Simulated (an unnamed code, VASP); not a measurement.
One calculation of SiO2, two programs

```xyz
6
Lattice="-2.4744 2.4744 3.6589 2.4744 -2.4744 3.6589 2.4744 2.4744 -3.6589" Properties=species:S:1:pos:R:3 pbc="T T T"
Si    0.0000    0.0000    0.0000
Si    0.0000    2.4744    1.8295
O     0.4823    1.2372    0.9147
O     1.2372    2.9567    2.7442
O    -1.2372    1.9921    2.7442
O    -0.4823    3.7116    0.9147
```

Alike in both runs: functional r2SCAN; k mesh 6 × 6 × 6; occupations gaussian, width 0.02 eV; no spin polarisation.

The unnamed code relaxed the structure, and its values are those at the end. VASP's run is a single point on that final structure, the one shown.

```csv
,VASP,unnamed code
version,VASP 6.6.1,unnamed code
potentials or method,"VASP PAW PBE potentials, release 64 (Si, O)","scalar-relativistic, plane waves, PAW"
plane-wave cutoff (eV),520,500
valence electrons in the cell,32,32
```

```csv
,VASP,unnamed code,unnamed code less VASP
gap on the k mesh at the Fermi level (eV),6.55,6.55,+0.002
least direct gap on the mesh (eV),6.55,6.55,+0.002
pressure (GPa),0.2,0.0,-0.18
```

VASP's potentials were made for PBE, not for r2SCAN. The functional is the same, so the differences come from potentials, cutoffs and numerics.

How long it took:

- unnamed code: 43 s of wall time on 1 thread of an Intel Xeon Platinum 8375C (Ice Lake), started by `dft run input.yaml --threads 1 --pin off --max-ram 2560MiB --backend cpu --events-out ev --progress --plain --runs-dir out`.

Each time is that of a single run on a shared host, so it is rough. The unnamed code's time covers its whole relaxation, of 4 steps. The unnamed code was a development build. These times show the scale of the cost.
